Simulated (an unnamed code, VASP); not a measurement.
## Two plane-wave programs on NiO

```
CELL_PARAMETERS angstrom
0.00000 2.07190 2.07190
2.07190 0.00000 2.07190
2.07190 2.07190 0.00000
ATOMIC_POSITIONS crystal
Ni 0.00000 0.00000 0.00000
O 0.50000 0.50000 0.50000
```

Alike in both runs: task single point; functional r2SCAN; dispersion D3(BJ); k mesh 11 × 11 × 11; occupations fermi-dirac, width 0.05 eV; collinear spin.

|  | VASP | unnamed code |
| --- | --- | --- |
| version | VASP 6.6.1 | unnamed code |
| potentials or method | VASP PAW PBE potentials, release 64 (Ni_sv_GW, O) | unnamed-code PAW |
| plane-wave cutoff (eV) | 770 | 500 |
| valence electrons in the cell | 24 | 24 |

```csv
,VASP,unnamed code,unnamed code less VASP
gap on the k mesh at the Fermi level (eV),0.77,0.75,-0.024
least direct gap on the mesh (eV),1.78,1.75,-0.032
pressure (GPa),5.6,6.2,+0.53
net moment per atom (μB),1.00,1.00,0.000
size of the moment on the site where the two differ most (μB),1.70,1.66,-0.037
```

VASP's potentials were made for PBE, not for r2SCAN. Site moments also hang on the region over which each program counts them.

Noted on the unnamed code's run: the magnetic or orbital state may not be the lowest; odd divisions of the mesh miss points on the zone boundary, where band edges often lie, so the gap on the mesh can be too wide.

Cost of the runs:

- unnamed code: 5.9 s of wall time on 2 threads of an Arm Neoverse V1, started by `dft run input.yaml --threads 2 --pin off --max-ram 5120MiB --backend cpu --events-out ev --progress --plain --runs-dir out`.

Each run was timed once on a shared host, so it is rough. A time includes anything else that the run computed. The unnamed code was a development build.
